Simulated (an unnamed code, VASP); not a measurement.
One calculation of TaN, two programs

```xyz
2
Lattice="0.0000 2.1743 2.1743 2.1743 0.0000 2.1743 2.1743 2.1743 0.0000" Properties=species:S:1:pos:R:3 pbc="T T T"
Ta    2.1856    2.1743    2.1743
N    -0.1470    0.0000    0.0000
```

Change from the starting cell: mode 4 frozen in at -0.147 Å and mode 6 at +0.000 Å (largest displacements).

Alike in both runs: task single point; functional LDA; k mesh 18 × 18 × 18; occupations gaussian, width 0.15 eV; no spin polarisation.

```csv
,VASP,unnamed code
version,VASP 6.6.1,unnamed code
potentials or method,"VASP PAW LDA potentials, release 64 (Ta_sv_GW, N)","scalar-relativistic, plane waves, PAW"
plane-wave cutoff (eV),700,520
valence electrons in the cell,18,18
```

VASP gave:

| Quantity | Value |
| --- | --- |
| gap on the k mesh at the Fermi level (eV) | none |
| pressure (GPa) | 5.8 |
| traceless stress, the component that is largest in VASP (GPa) | 9.31 |
| rms of the force components (eV/Å) | 0.969 |

Question: Estimate the unnamed code's values.

Answer: gap on the k mesh at the Fermi level (eV): none; pressure (GPa): 4.6; traceless stress, the component that is largest in VASP (GPa): 9.19; rms of the force components (eV/Å): 0.948.

LDA's correlation is that of Perdew and Zunger in VASP and of Perdew and Wang (1992) in the unnamed code. Atom by atom the forces differ by 0.021 eV/Å (rms over components). A gap of «none» marks a metal or a gap that the smearing closes.

Neither program's run includes spin-orbit coupling.

Cost of the runs:

- unnamed code: 8.9 s of wall time on 1 thread of an Intel Xeon 6975P-C (Granite Rapids), started by `dft run input.yaml --threads 1 --pin off --max-ram 2048MiB --backend cpu --events-out ev --progress --plain --runs-dir out`.

Each time is that of a single run on a host shared with other jobs, which can slow it. A run may also have computed things that aren't shown. The unnamed code was a development build.
